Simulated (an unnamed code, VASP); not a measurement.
Two plane-wave programs on ScF

```
CELL_PARAMETERS angstrom
3.02449 0.00000 0.00000
-1.51225 2.61929 0.00000
0.00000 0.00000 3.57693
ATOMIC_POSITIONS crystal
Sc 0.33333 0.66667 0.50000
F 0.00000 0.00000 0.00000
```

Change from the starting cell: species swapped into the ZrTe type (P-6m2, No. 187).

Alike in both runs: functional PBE; k mesh 7 × 7 × 6; occupations gaussian, width 0.2 eV; no spin polarisation.

The unnamed code relaxed the structure, and its values are those at the end. VASP's run is a single point on that final structure, the one shown.

|  | VASP | unnamed code |
| --- | --- | --- |
| version | VASP 6.6.1 | unnamed code |
| potentials or method | VASP PAW PBE potentials, release 64 (Sc_sv, F), cutoff 600 eV | scalar-relativistic, plane waves, PAW |
| valence electrons in the cell | 18 | 18 |

|  | VASP | unnamed code | unnamed code less VASP |
| --- | --- | --- | --- |
| gap on the k mesh at the Fermi level (eV) | none | none | - |
| pressure (GPa) | 0.1 | 0.1 | +0.02 |

A gap of «none» marks a metal or a gap that the smearing closes. The functional is the same, so the differences come from potentials, cutoffs and numerics.

How long it took:

|  | unnamed code | VASP |
| --- | --- | --- |
| wall time | 11 s | not given |
| run on | 1 thread | 1 core |
| processor | Intel Xeon Platinum 8375C (Ice Lake) | Intel Xeon Platinum 8488C (Sapphire Rapids) |
| launch command | `dft run input.yaml --threads 1 --pin off --max-ram 2560MiB --backend cpu --events-out ev --progress --plain --runs-dir out` | `mpirun -np 1 vasp_std > vasp.out` |

Each run was timed once on a shared host, so it is rough. The unnamed code's time covers its whole relaxation, of 6 steps. The unnamed code was a development build.
